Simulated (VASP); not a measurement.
# Mn (Pm-3m) in VASP: notebook

Aim: see how the results for Mn move with the level of theory and the settings. Levels: HSE06, PBE. Tasks: single point.

Program: VASP 6.6.1. These are calculated values, not measurements. Logs are shortened: lines on timing, memory, paths and dates and some standing lists are left out, and cuts for length are marked.

## (1) The cell of the first run

The structure is cubic, space group Pm-3m (No. 221). Conventional cell: a = 2.373 Å, b = 2.373 Å, c = 2.373 Å, α = 90.00°, β = 90.00°, γ = 90.00°. Within 3.1 Å of Mn (site symmetry m-3m) lie 6 Mn at 2.37 Å.

This isn't the form of Mn at room conditions, which is a 58-atom cubic cell.

## (2) Single point, HSE06, collinear spin, antiferromagnetic start

POSCAR reads:

```
Mn
1.0
    0.0000000000      2.3731139295      2.3731139295
    2.3731139295      0.0000000000      2.3731139295
    2.3731139295      2.3731139295      0.0000000000
Mn
2
Direct
    0.0000000000      0.0000000000      0.0000000000
    0.5000000000      0.5000000000      0.5000000000
```

INCAR.step1 reads:

```
SYSTEM = Mn
ALGO     = Normal         ! electronic algorithm
EDIFF    = 1E-5           ! SCF threshold, eV
ENCUT    = 520            ! plane-wave cutoff, eV
GGA      = PE             ! functional
ISIF     = 2              ! what is computed and relaxed
ISMEAR   = -1             ! smearing method
ISPIN    = 2              ! spin polarisation
KPAR     = 4            
LASPH    = .TRUE.         ! aspherical terms in the spheres
LCHARG   = .FALSE.        ! write CHGCAR
LMAXMIX  = 4              ! l up to which the mixer works
LORBIT   = 11             ! projections on sites
LREAL    = .FALSE.        ! projectors in reciprocal space
LWAVE    = .TRUE.         ! write WAVECAR
MAGMOM   = 2.238 -2.238   ! initial moments
NBANDS   = 24             ! bands
NELM     = 150            ! most SCF steps
PREC     = Accurate       ! precision mode
SIGMA    = 0.1            ! smearing width, eV
```

INCAR.step2 reads:

```
SYSTEM = Mn
ALGO     = Normal         ! electronic algorithm
EDIFF    = 1E-6           ! SCF threshold, eV
ENCUT    = 520            ! plane-wave cutoff, eV
GGA      = PE             ! functional
HFSCREEN = 0.2079         ! screening, 1/A
ISIF     = 2              ! what is computed and relaxed
ISMEAR   = -1             ! smearing method
ISPIN    = 2              ! spin polarisation
ISTART   = 1            
KPAR     = 4            
LASPH    = .TRUE.         ! aspherical terms in the spheres
LCHARG   = .FALSE.        ! write CHGCAR
LHFCALC  = .TRUE.         ! exact exchange
LMAXMIX  = 4              ! l up to which the mixer works
LORBIT   = 11             ! projections on sites
LREAL    = .FALSE.        ! projectors in reciprocal space
LWAVE    = .FALSE.        ! write WAVECAR
MAGMOM   = 2.238 -2.238   ! initial moments
NBANDS   = 24             ! bands
NELM     = 150            ! most SCF steps
PREC     = Accurate       ! precision mode
PRECFOCK = Normal       
SIGMA    = 0.1            ! smearing width, eV
```

KPOINTS reads:

```
k-points
0
G
  6 6 6
  0 0 0
```

Potentials or basis: VASP PAW PBE potentials, release 64 (Mn_pv).

Launch:

```console
cat potpaw_PBE.64/Mn_pv/POTCAR > POTCAR
cp INCAR.step1 INCAR
mpirun -np 4 vasp_std > vasp.out
cp INCAR.step2 INCAR
mpirun -np 4 vasp_std > vasp.out
```

OUTCAR:

```text
SYSTEM = Mn
   EDIFF = 1E-6
   ENCUT = 520
   GGA = PE
   HFSCREEN = 0.2079
   ISIF = 2
   ISMEAR = -1
   ISPIN = 2
   ISTART = 1
   LASPH = .TRUE.
   LHFCALC = .TRUE.
   LORBIT = 11
   LREAL = .FALSE.
   NELM = 150
   PREC = Accurate
   PRECFOCK = Normal

 ion  position               nearest neighbor table
   1  0.000  0.000  0.000-   2 2.37   2 2.37   2 2.37   2 2.37   2 2.37   2 2.37
   2  0.500  0.500  0.500-   1 2.37   1 2.37   1 2.37   1 2.37   1 2.37   1 2.37

  LATTYP: Found a face centered cubic cell.
 ALAT       =     4.7462278590

  Lattice vectors:

 A1 = (   0.0000000000,   2.3731139295,   2.3731139295)
 A2 = (   2.3731139295,   0.0000000000,   2.3731139295)
 A3 = (   2.3731139295,   2.3731139295,   0.0000000000)

Analysis of symmetry for initial positions (statically):
=====================================================================
 Subroutine PRICEL returns following result:

  LATTYP: Found a simple cubic cell.
 ALAT       =     2.3731139295
[... 12 lines left out ...]
 Subroutine GETGRP returns: Found 48 space group operations
 (whereof 48 operations were pure point group operations)
 out of a pool of 48 trial point group operations.

The static configuration has the point symmetry O_h .

Analysis of symmetry for dynamics (positions and initial velocities):
=====================================================================
 Subroutine PRICEL returns following result:

  LATTYP: Found a simple cubic cell.
 ALAT       =     2.3731139295
[... 12 lines left out ...]
 Subroutine GETGRP returns: Found 48 space group operations
 (whereof 48 operations were pure point group operations)
 out of a pool of 48 trial point group operations.

The dynamic configuration has the point symmetry O_h .

Analysis of structural, dynamic, and magnetic symmetry:
=====================================================================
 Subroutine PRICEL returns following result:

  LATTYP: Found a simple cubic cell.
 ALAT       =     2.3731139295
[... 12 lines left out ...]
 Subroutine GETGRP returns: Found 48 space group operations
 (whereof 48 operations were pure point group operations)
 out of a pool of 48 trial point group operations.

The overall configuration has the point symmetry O_h .

 Subroutine INISYM returns: Found 48 space group operations
 (whereof 48 operations are pure point group operations),
 and found     2 'primitive' translations

----------------------------------------------------------------------------------------

[... 110 lines left out ...]
   NKREDX  =     1    reduce k-point grid by
   NKREDY  =     1    reduce k-point grid by
   NKREDZ  =     1    reduce k-point grid by
   AEXX    =    0.2500 exact exchange contribution
   HFSCREEN=    0.2079 screening length (either q_TF or 0.3 A-1)
   HFSCREENC=   0.2079 screening length for correlation (either q_TF or 0.3 A-1)
   ENCUTFOCK=  -1.0 apply spherical cutoff to Coloumb kernel
   IVDW    =     0    specifies the selected vdW correction
   LEPSILON=     F    determine dielectric tensor
   LRPA    =     F    only Hartree local field effects (RPA)
 spin polarized calculation
  energy-cutoff  :      520.00
  volume of cell :       26.73
 maximum number of plane-waves:       745
 NGX is ok and might be reduce to    28

 number of electron      25.9999990 magnetization      -0.0000002

 number of electron      25.9999990 magnetization       0.0000000

 Free energy of the ion-electron system (eV)
  ---------------------------------------------------
  ext. energy  EPLUGINS =         0.00000000
  ---------------------------------------------------
  free energy    TOTEN  =       -23.66072552 eV

  energy without entropy =      -23.60575466  energy(sigma->0) =      -23.63324009

 E-fermi :   9.4079     XC(G=0): -10.2380

 val. band max:        9.3841202465   @ k =   0.5000   0.0000   0.0000
 cond. band min:       9.4166076613   @ k =   0.3333   0.1667   0.0000
 fundamental gap:      0.0324874147
 Fermi energy:         9.4079377372

 spin component 1

 k-point     1 :       0.0000    0.0000    0.0000
  band No.  band energies     occupation
      1     -45.9270      1.00000
      2     -45.9270      1.00000
      3     -45.9270      1.00000
      4     -40.4949      1.00000
      5     -40.4949      1.00000
      6     -40.4949      1.00000
[... 421 lines left out ...]
     23      28.0356      0.00000
     24      31.2826      0.00000
 Fermi energy:         9.4079377372

 spin component 2

 k-point     1 :       0.0000    0.0000    0.0000
  band No.  band energies     occupation
      1     -45.9270      1.00000
      2     -45.9270      1.00000
      3     -45.9270      1.00000
      4     -40.4949      1.00000
      5     -40.4949      1.00000
      6     -40.4949      1.00000
[... 421 lines left out ...]
     23      28.0356      0.00000
     24      31.2826      0.00000

------------------------ aborting loop because EDIFF is reached ----------------------------------------

  FORCE on cell =-STRESS in cart. coord.  units (eV):
  Direction    XX          YY          ZZ          XY          YZ          ZX
  --------------------------------------------------------------------------------------
  -------------------------------------------------------------------------------------
  Total        5.9777826      5.9777826      5.9777826      0.0000000     -0.0000000      0.0000000
  in kB      358.3149551    358.3149551    358.3149551      0.0000000     -0.0000000      0.0000000
  external PRESSURE =     358.3149551 kB  Pullay stress =       0.0000000 kB

 VOLUME and BASIS-vectors are now :
 -----------------------------------------------------------------------------
  energy-cutoff  :      520.00
  volume of cell :       26.73
      direct lattice vectors                 reciprocal lattice vectors
     0.000000000  2.373113930  2.373113930    -0.210693635  0.210693635  0.210693635
     2.373113930  0.000000000  2.373113930     0.210693635 -0.210693635  0.210693635
     2.373113930  2.373113930  0.000000000     0.210693635  0.210693635 -0.210693635

 POSITION                                       TOTAL-FORCE (eV/Angst)
 -----------------------------------------------------------------------------------
      0.00000      0.00000      0.00000         0.000000      0.000000      0.000000
      2.37311      2.37311      2.37311        -0.000000     -0.000000     -0.000000
 -----------------------------------------------------------------------------------
    total drift:                                0.000000      0.000000     -0.000000

  FREE ENERGIE OF THE ION-ELECTRON SYSTEM (eV)
  ---------------------------------------------------
  free  energy   TOTEN  =       -23.6607255160 eV

  energy  without entropy=      -23.6057546551  energy(sigma->0) =      -23.63324009

 total charge

# of ion       s       p       d       tot
------------------------------------------
    1        0.477   6.313   5.024  11.814
    2        0.477   6.313   5.024  11.814
--------------------------------------------------
tot          0.954  12.627  10.048  23.629

 magnetization (x)

# of ion       s       p       d       tot
------------------------------------------
    1        0.105   0.019   3.636   3.760
    2       -0.105  -0.019  -3.636  -3.760
--------------------------------------------------
tot          0.000   0.000   0.000   0.000
```

OUTCAR.step1:

```text
SYSTEM = Mn
   EDIFF = 1E-5
   ENCUT = 520
   GGA = PE
   ISIF = 2
   ISMEAR = -1
   ISPIN = 2
   LASPH = .TRUE.
   LORBIT = 11
   LREAL = .FALSE.
   NELM = 150
   PREC = Accurate

 ion  position               nearest neighbor table
[... 1130 lines left out ...]

# of ion       s       p       d       tot
------------------------------------------
    1        0.411   6.271   5.140  11.823
    2        0.411   6.271   5.140  11.823
--------------------------------------------------
tot          0.822  12.542  10.281  23.645

 magnetization (x)

# of ion       s       p       d       tot
------------------------------------------
    1        0.040   0.018   2.248   2.306
    2       -0.040  -0.018  -2.248  -2.306
--------------------------------------------------
tot          0.000   0.000   0.000   0.000
```

It took 88 min on 4 MPI ranks of AMD EPYC 7R13 (Zen 3), shared host; peak memory 0.25 GiB.

Results:

```yaml
Free_energy: -23.6607 eV
Pressure: 35.8 GPa
Band_gap_on_the_k_mesh: zero (filled and empty bands overlap)
Net_moment: 0.00 μB per cell
Site_moments: Mn +3.76, -3.76 μB
Valence_electrons_inside_the_program's_atomic_spheres: Mn 11.81
```

Levels at points of the mesh, in eV from the Fermi level:
Spin up:
```
           k point  band 9  band 10  band 11  band 12  band 13  band 14  band 15  band 16  band 17  band 18
(0.00, 0.00, 0.00)   -6.22    -6.18    -6.18    -6.18     2.56     2.56     2.56     3.12     3.12    11.01
(0.50, 0.00, 0.00)   -5.63    -4.77    -4.77    -4.76    -1.88    -0.02    -0.02     2.47     2.47     3.56
(0.50, 0.50, 0.00)   -5.65    -4.69    -4.69    -3.22    -2.85     1.88     3.03     3.03     3.24     4.56
```
Spin down:
```
           k point  band 11  band 12  band 13  band 14  band 15  band 16
(0.00, 0.00, 0.00)    -6.18    -6.18     2.56     2.56     2.56     3.12
(0.50, 0.00, 0.00)    -4.77    -4.76    -1.88    -0.02    -0.02     2.47
(0.50, 0.50, 0.00)    -4.69    -3.22    -2.85     1.88     3.03     3.03
```

Caveat: the k points lie up to 0.38 Å⁻¹ apart, too coarse for converged energies and pressures of a metal; the antiferromagnetic order is the one typed at the start, and another may lie lower; the PAW data sets were made with another functional, which shifts forces and pressure a little.

## (3) Single point, PBE, collinear spin, ferromagnetic start

INCAR reads:

```
SYSTEM = Mn
  ALGO = Normal
  EDIFF = 1E-6
  ENCUT = 520
  GGA = PE
  ISIF = 2
  ISMEAR = -1
  ISPIN = 2
  LASPH = .TRUE.
  LCHARG = .FALSE.
  LMAXMIX = 4
  LORBIT = 11
  LREAL = .FALSE.
  LWAVE = .FALSE.
  MAGMOM = 0.44
  NBANDS = 16
  NELM = 150
  PREC = Accurate
  SIGMA = 0.05
```

KPOINTS reads:

```
k-points
0
G
  22 22 22
  0 0 0
```

POSCAR reads:

```
Mn
1.0
    2.2874223983      0.0000000000      0.0000000000
    0.0000000000      2.2874223983      0.0000000000
    0.0000000000      0.0000000000      2.2874223983
Mn
1
Direct
    0.0000000000      0.0000000000      0.0000000000
```

Potentials or basis: VASP PAW PBE potentials, release 64 (Mn_pv).

Launch:

```console
cat potpaw_PBE.64/Mn_pv/POTCAR > POTCAR
mpirun -np 1 vasp_std > vasp.out
```

Run time: 94 s. Hardware: 1 thread of Intel Xeon 6975P-C (Granite Rapids), shared host; peak memory 0.21 GiB.

It converged, with:

- Free energy: -8.0671 eV
- Pressure: -1.2 GPa
- Net moment: 0.00 μB per cell
- Valence electrons inside the program's atomic spheres: Mn 11.99

Levels at points of the mesh, in eV from the Fermi level:
Spin up:
```tsv
k point	band 3	band 4	band 5	band 6	band 7	band 8	band 9	band 10
(0.00, 0.00, 0.00)	-47.73	-7.98	-3.65	-3.65	1.63	1.63	1.63	20.29
(0.50, 0.00, 0.00)	-47.66	-3.62	-2.94	-1.05	-0.17	-0.17	1.79	6.56
(0.50, 0.50, 0.00)	-47.59	-4.88	-2.26	0.22	0.22	2.83	6.02	6.02
(0.50, 0.50, 0.50)	-48.36	-3.36	-3.36	-3.36	2.93	2.93	11.95	14.01
```
Spin down:
| k point | band 4 | band 5 | band 6 | band 7 | band 8 | band 9 |
| --- | --- | --- | --- | --- | --- | --- |
| (0.00, 0.00, 0.00) | -7.98 | -3.65 | -3.65 | 1.63 | 1.63 | 1.63 |
| (0.50, 0.00, 0.00) | -3.62 | -2.94 | -1.05 | -0.17 | -0.17 | 1.79 |
| (0.50, 0.50, 0.00) | -4.88 | -2.26 | 0.22 | 0.22 | 2.83 | 6.02 |
| (0.50, 0.50, 0.50) | -3.36 | -3.36 | -3.36 | 2.93 | 2.93 | 11.95 |

[end of part 1 of 2]

The gap in the log of VASP goes by the Fermi energy; the results here count the filled bands.